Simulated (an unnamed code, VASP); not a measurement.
# Gd in VASP and in the unnamed code

File INCAR:

```
SYSTEM = Gd
ALGO = All ; EDIFF = 1E-6
ENCUT = 690 ; GGA = PE
GGA_COMPAT = .FALSE. ; ISEARCH = 1
ISIF = 2 ; ISMEAR = -1
KPAR = 4 ; LASPH = .TRUE.
LCHARG = .FALSE. ; LMAXMIX = 6
LREAL = .FALSE. ; LWAVE = .FALSE.
NBANDS = 15 ; NELM = 300
PREC = Accurate ; SIGMA = 0.05
```

The input KPOINTS:

```
k-points
0
G
  9 9 9
  0 0 0
```

File POSCAR:

```
Gd
1.0
    0.0000000000      2.5858190855      2.5858190855
    2.5858190855      0.0000000000      2.5858190855
    2.5858190855      2.5858190855      0.0000000000
Gd
1
Direct
    0.0000000000      0.0000000000      0.0000000000
```

Contents of input.yaml:

```yaml
crystal:
  lattice:
    - [0.0, 2.5858190855, 2.5858190855]
    - [2.5858190855, 0.0, 2.5858190855]
    - [2.5858190855, 2.5858190855, 0.0]
  atoms:
    - { symbol: Gd, position: [0.0, 0.0, 0.0] }
hamiltonian:
  xc: pbe
  pseudopotentials: { kind: paw }
kpoints:
  mp_grid: { grid: [9, 9, 9] }
scf:
  occupations: { method: fermi_dirac, width: 0.05 }
output:
  forces: true
  stress: true
  eigenvalues: true
```

Alike in both runs: task single point; functional PBE; k mesh 9 × 9 × 9; occupations fermi-dirac, width 0.05 eV; no spin polarisation.

|  | VASP | unnamed code |
| --- | --- | --- |
| version | VASP 6.6.1 | unnamed code |
| potentials or method | VASP PAW PBE potentials, release 64 (Gd) | unnamed-code PAW |
| plane-wave cutoff (eV) | 690 | 420 |
| valence electrons in the cell | 18 | 18 |

```csv
,VASP,unnamed code,unnamed code less VASP
gap on the k mesh at the Fermi level (eV),none,none,-
pressure (GPa),-2.7,-2.7,+0.01
```

A gap of «none» marks a metal or a gap that the smearing closes.

Neither program's run includes spin-orbit coupling.

How long it took:

|  | VASP | unnamed code |
| --- | --- | --- |
| wall time | not given | 0.7 s |
| run on | 4 cores (one MPI rank each) | 2 threads |
| processor | Intel Xeon Platinum 8259CL (Skylake/Cascade Lake) | Arm Neoverse V2 |
| launch command | `mpirun -np 4 vasp_std > vasp.out` | `dft run input.yaml --threads 2 --pin off --max-ram 5632MiB --backend cpu --events-out ev --progress --plain --runs-dir out` |

Each time is that of a single run on a host shared with other jobs, which can slow it. A run may also have computed things that aren't shown. The unnamed code was a development build. These times show the scale of the cost.
